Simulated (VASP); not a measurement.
# CuCl2 in VASP: single point with PBE

Aim: the single point of CuCl2 with PBE.

Everything below comes from runs of VASP 6.6.1. Logs are shortened: lines on timing, memory, paths and dates and some standing lists are left out, and cuts for length are marked.

### 1 The cell of the first run

The cell holds a sheet with vacuum, 6 atoms: a = 9.049 Å, b = 4.525 Å, c = 23.800 Å, α = 90.00°, β = 90.00°, γ = 90.00°.

### 2 Single point, PBE

INCAR reads:

```
SYSTEM = CuCl2
ALGO = Normal ; DIPOL = 0.5 0.5 0.294
EDIFF = 1E-6 ; ENCUT = 520
GGA = PE ; GGA_COMPAT = .False.
IDIPOL = 3 ; ISIF = 2
ISMEAR = 0 ; LASPH = .True.
LCHARG = .False. ; LDIPOL = .True.
LREAL = .False. ; LWAVE = .False.
NBANDS = 34 ; NELM = 120
NELMDL = -8 ; PREC = Accurate
SIGMA = 0.2
```

KPOINTS reads:

```
k-points
0
Gamma
  4 6 1
  0 0 0
```

POSCAR reads:

```
CuCl2
1.0
    9.0490933391      0.0000000000      0.0000000000
    0.0000000000      4.5245466695      0.0000000000
    0.0000000000      0.0000000000     23.8000000000
Cu Cl
2 4
Direct
    0.5000000000      0.0000000000      0.2941176471
    0.0000000000      0.0000000000      0.2941176471
    0.5000000000      0.5000000000      0.2941176471
    0.0000000000      0.5000000000      0.2941176471
    0.2500000000      0.0000000000      0.2941176471
    0.7500000000      0.0000000000      0.2941176471
```

Potentials or basis: VASP PAW PBE potentials, release 64 (Cu, Cl).

Run with:

```
> cat potpaw_PBE.64/Cu/POTCAR potpaw_PBE.64/Cl/POTCAR > POTCAR
> mpirun -np 1 vasp_std > vasp.out
```

OUTCAR:

```text
SYSTEM = CuCl2
   EDIFF = 1E-6
   ENCUT = 520
   GGA = PE
   ISIF = 2
   ISMEAR = 0
   LASPH = .True.
   LREAL = .False.
   NELM = 120
   NELMDL = -8
   PREC = Accurate

 ion  position               nearest neighbor table
   1  0.500  0.000  0.294-   3 2.26   3 2.26   6 2.26   5 2.26
   2  0.000  0.000  0.294-   4 2.26   4 2.26   6 2.26   5 2.26
   3  0.500  0.500  0.294-   1 2.26   1 2.26
   4  0.000  0.500  0.294-   2 2.26   2 2.26
   5  0.250  0.000  0.294-   1 2.26   2 2.26
   6  0.750  0.000  0.294-   1 2.26   2 2.26

  LATTYP: Found a simple orthorhombic cell.
 ALAT       =     4.5245466695
 B/A-ratio  =     2.0000000000
 C/A-ratio  =     5.2601954933

  Lattice vectors:

 A1 = (   0.0000000000,  -4.5245466695,   0.0000000000)
 A2 = (   9.0490933391,   0.0000000000,   0.0000000000)
 A3 = (   0.0000000000,   0.0000000000,  23.8000000000)

Analysis of symmetry for initial positions (statically):
=====================================================================
 Subroutine PRICEL returns following result:

  LATTYP: Found a simple tetragonal cell.
 ALAT       =     4.5245466696
 C/A-ratio  =     5.2601954932

  Lattice vectors:

 A1 = (   4.5245466696,   0.0000000000,   0.0000000000)
 A2 = (   0.0000000000,   4.5245466695,   0.0000000000)
 A3 = (   0.0000000000,   0.0000000000,  23.8000000000)

   2 primitive cells build up your supercell.

 Routine SETGRP: Setting up the symmetry group for a
 simple orthorhombic supercell.

 Subroutine GETGRP returns: Found  8 space group operations
 (whereof  4 operations were pure point group operations)
 out of a pool of  8 trial point group operations.

The static configuration has the point symmetry C_2v.
 The point group associated with its full space group is D_2h.

Analysis of symmetry for dynamics (positions and initial velocities):
=====================================================================
 Subroutine PRICEL returns following result:

  LATTYP: Found a simple tetragonal cell.
 ALAT       =     4.5245466696
 C/A-ratio  =     5.2601954932

  Lattice vectors:

 A1 = (   4.5245466696,   0.0000000000,   0.0000000000)
 A2 = (   0.0000000000,   4.5245466695,   0.0000000000)
 A3 = (   0.0000000000,   0.0000000000,  23.8000000000)

   2 primitive cells build up your supercell.

 Routine SETGRP: Setting up the symmetry group for a
 simple orthorhombic supercell.

 Subroutine GETGRP returns: Found  8 space group operations
 (whereof  4 operations were pure point group operations)
 out of a pool of  8 trial point group operations.

The dynamic configuration has the point symmetry C_2v.
 The point group associated with its full space group is D_2h.

 Subroutine INISYM returns: Found  8 space group operations
 (whereof  4 operations are pure point group operations),
 and found     2 'primitive' translations

----------------------------------------------------------------------------------------

                                     Primitive cell

  volume of cell :     487.2222

  direct lattice vectors                    reciprocal lattice vectors
     4.524546670  0.000000000  0.000000000     0.221016617  0.000000000  0.000000000
     0.000000000  4.524546669  0.000000000     0.000000000  0.221016617  0.000000000
     0.000000000  0.000000000 23.800000000     0.000000000  0.000000000  0.042016807

  length of vectors
     4.524546670  4.524546669 23.800000000     0.221016617  0.221016617  0.042016807

  position of ions in fractional coordinates (direct lattice)
     0.000000000  0.000000000  0.294117647
     0.000000000  0.500000000  0.294117647
     0.500000000  0.000000000  0.294117647

  ion indices of the primitive-cell ions
   primitive index   ion index
                 1           1
                 2           3
                 3           5

----------------------------------------------------------------------------------------

 KPOINTS: k-points

Automatic generation of k-mesh.
 Grid dimensions read from file:
 generate k-points for:    4    6    1

 Generating k-lattice:

  Cartesian coordinates                     Fractional coordinates (reciprocal lattice)
     0.027627077  0.000000000  0.000000000     0.250000000  0.000000000  0.000000000
     0.000000000  0.036836103  0.000000000     0.000000000  0.166666667  0.000000000
     0.000000000  0.000000000  0.042016807     0.000000000  0.000000000  1.000000000

  Length of vectors
     0.027627077  0.036836103  0.042016807

  Shift w.r.t. Gamma in fractional coordinates (k-lattice)
     0.000000000  0.000000000  0.000000000

 Subroutine IBZKPT returns following result:
 ===========================================

 Found     12 irreducible k-points:

 Following reciprocal coordinates:
            Coordinates               Weight
  0.000000  0.000000  0.000000      1.000000
  0.250000  0.000000  0.000000      2.000000
  0.500000  0.000000  0.000000      1.000000
  0.000000  0.166667  0.000000      2.000000
  0.250000  0.166667  0.000000      4.000000
  0.500000  0.166667  0.000000      2.000000
  0.000000  0.333333  0.000000      2.000000
  0.250000  0.333333  0.000000      4.000000
  0.500000  0.333333  0.000000      2.000000
  0.000000  0.500000  0.000000      1.000000
  0.250000  0.500000  0.000000      2.000000
  0.500000  0.500000  0.000000      1.000000
   k-points           NKPTS =     12   k-points in BZ     NKDIM =     12   number of bands    NBANDS=     34
   number of dos      NEDOS =    301   number of ions     NIONS =      6
   total plane-waves  NPLWV = 453600
   dimension x,y,z NGX =    70 NGY =   36 NGZ =  180
   dimension x,y,z NGXF=   140 NGYF=   72 NGZF=  360
   ions per type =               2   4
   NGX,Y,Z   is equivalent  to a cutoff of  12.86, 13.23, 12.57 a.u.
   NGXF,Y,Z  is equivalent  to a cutoff of  25.72, 26.46, 25.15 a.u.
 SYSTEM =  CuCl2
   PREC   = accura    normal or accurate (medium, high low for compatibility)
   ISTART =      0    job   : 0-new  1-cont  2-samecut
   ICHARG =      2    charge: 1-file 2-atom 10-const
   ISPIN  =      1    spin polarized calculation?
   LNONCOLLINEAR =      F non collinear calculations
   LSORBIT =      F    spin-orbit coupling
   LASPH  =      T    aspherical Exc in radial PAW
   ENCUT  =  520.0 eV  38.22 Ry    6.18 a.u.  16.83  8.41 44.25*2*pi/ulx,y,z
   NELM   =    120;   NELMIN=  2; NELMDL= -8     # of ELM steps
   EDIFF  = 0.1E-05   stopping-criterion for ELM
   LREAL  =      F    real-space projection
   EDIFFG = 0.1E-04   stopping-criterion for IOM
   NSW    =      0    number of steps for IOM
   IBRION =     -1    ionic relax: 0-MD 1-quasi-New 2-CG
   NFREE  =      0    steps in history (QN), initial steepest desc. (CG)
   ISIF   =      2    stress and relaxation
   ISYM   =      2    0-nonsym 1-usesym 2-fastsym
   POTIM  = 0.5000    time-step for ionic-motion
   TEBEG  =    0.0;   TEEND  =   0.0 temperature during run
   PSTRESS=    0.0 pullay stress
   NELECT =      50.0000    total number of electrons
   NUPDOWN=      -1.0000    fix difference up-down
   EMIN   =  10.00;   EMAX   =-10.00  energy-range for DOS
   EFERMI =   0.00;   METHOD = LEGACY
   ISMEAR =     0;   SIGMA  =   0.20  broadening in eV -4-tet -1-fermi 0-gaus
   EFERMI_NEDOS =   21; number of points for ismear=-14 and -15
   IALGO  =     38    algorithm
   IMIX   =      4    mixing-type and parameters
     AMIX     =   0.40;   BMIX     =  1.00
     AMIX_MAG =   1.60;   BMIX_MAG =  1.00
  volume/ion in A,a.u.               =     162.41      1095.98
  Fermi-wavevector in a.u.,A,eV,Ry     =   0.608339  1.149594  5.035198  0.370077
  Thomas-Fermi vector in A             =   1.663132
   LORBIT       =      0    0 simple, 1 ext, 2 COOP (PROOUT), +10 PAW based schemes
   GGA     = PE    functional components
   LHFCALC =     F    Hartree Fock is set to
   AEXX    =    0.0000 exact exchange contribution
   IVDW    =     0    specifies the selected vdW correction
   LEPSILON=     F    determine dielectric tensor
   LRPA    =     F    only Hartree local field effects (RPA)
 non-spin polarized calculation
 Gauss-broadening in eV      SIGMA  =   0.20
  energy-cutoff  :      520.00
  volume of cell :      974.44
 maximum number of plane-waves:     26292
 NGX is ok and might be reduce to    70
   NGX = 33   NGY = 17   NGZ = 89

 dipolmoment           0.000000      0.000000     -0.000404 electrons x Angstroem

 number of electron      50.0000007 magnetization

 dipolmoment           0.000000      0.000000      0.000008 electrons x Angstroem

 Free energy of the ion-electron system (eV)
  ---------------------------------------------------
  ext. energy  EPLUGINS =         0.00000000
  ---------------------------------------------------
  free energy    TOTEN  =       -16.70858646 eV

  energy without entropy =      -16.62498557  energy(sigma->0) =      -16.66678602

 E-fermi :  -5.6655     XC(G=0):  -1.6069

 val. band max:       -5.6850969150   @ k =   0.5000   0.1667   0.0000
 cond. band min:      -5.6480267577   @ k =   0.2500   0.5000   0.0000
 fundamental gap:      0.0370701574
 Fermi energy:        -5.6655477013

 k-point     1 :       0.0000    0.0000    0.0000
  band No.  band energies     occupation
      1     -20.2958      2.00000
      2     -19.7738      2.00000
      3     -19.6184      2.00000
      4     -19.1865      2.00000
      5     -10.6601      2.00000
      6      -9.4695      2.00000
[... 26 lines left out ...]
     33       1.6028      0.00000
     34       2.0802      0.00000

 k-point     2 :       0.2500    0.0000    0.0000
  band No.  band energies     occupation
      1     -20.2492      2.00000
      2     -19.9300      2.00000
      3     -19.4753      2.00000
      4     -19.2198      2.00000
      5     -10.5251      2.00000
      6      -9.7045      2.00000
[... 26 lines left out ...]
     33       1.5918      0.00000
     34       1.6868      0.00000
[... 331 lines left out ...]
     33       2.6768      0.00000
     34       2.7104      0.00000

 k-point    12 :       0.5000    0.5000    0.0000
  band No.  band energies     occupation
      1     -19.6858      2.00000
      2     -19.6858      2.00000
      3     -19.5965      2.00000
      4     -19.5965      2.00000
      5     -11.0851      2.00000
      6     -11.0851      2.00000
[... 26 lines left out ...]
     33       2.5997      0.00000
     34       2.5997      0.00000

------------------------ aborting loop because EDIFF is reached ----------------------------------------

 vacuum level on the upper side and lower side of the slab       (xc-potential included)        -0.004        -0.004

  FORCE on cell =-STRESS in cart. coord.  units (eV):
  Direction    XX          YY          ZZ          XY          YZ          ZX
  --------------------------------------------------------------------------------------
  -------------------------------------------------------------------------------------
  Total        0.3451109      0.1978725     -0.0687592      0.0000000      0.0000000      0.0000000
  in kB        0.5674299      0.3253412     -0.1130536      0.0000000      0.0000000      0.0000000
  external PRESSURE =       0.2599058 kB  Pullay stress =       0.0000000 kB

 VOLUME and BASIS-vectors are now :
 -----------------------------------------------------------------------------
  energy-cutoff  :      520.00
  volume of cell :      974.44
      direct lattice vectors                 reciprocal lattice vectors
     9.049093339  0.000000000  0.000000000     0.110508309  0.000000000  0.000000000
     0.000000000  4.524546670  0.000000000     0.000000000  0.221016617  0.000000000
     0.000000000  0.000000000 23.800000000     0.000000000  0.000000000  0.042016807

 POSITION                                       TOTAL-FORCE (eV/Angst)
 -----------------------------------------------------------------------------------
      4.52455      0.00000      7.00000         0.000000     -0.000000      0.000000
      0.00000      0.00000      7.00000         0.000000     -0.000000      0.000000
      4.52455      2.26227      7.00000         0.000000      0.000000      0.000000
      0.00000      2.26227      7.00000        -0.000000     -0.000000     -0.000000
      2.26227      0.00000      7.00000         0.000000     -0.000000     -0.000000
      6.78682      0.00000      7.00000         0.000000     -0.000000     -0.000000
 -----------------------------------------------------------------------------------
    total drift:                                0.000000      0.000000      0.000172

  FREE ENERGIE OF THE ION-ELECTRON SYSTEM (eV)
  ---------------------------------------------------
  free  energy   TOTEN  =       -16.7085864591 eV

  energy  without entropy=      -16.6249855718  energy(sigma->0) =      -16.66678602

 vacuum level on the upper side and lower side of the slab         1.062         1.062
```

Run time: 27 min. Hardware: 1 thread of Oxide Virtual Turin-like, shared host; peak memory 0.97 GiB.

What came out:

```
Free energy            : -16.7086 eV
Band gap on the k mesh : zero (bands 25 and 26 overlap by 1.28 eV)
```

With open d or f shells a metallic result of PBE can be an artefact of self-interaction; +U or a hybrid may open a gap.

The gap in the log of VASP goes by the Fermi energy; the results here count the filled bands.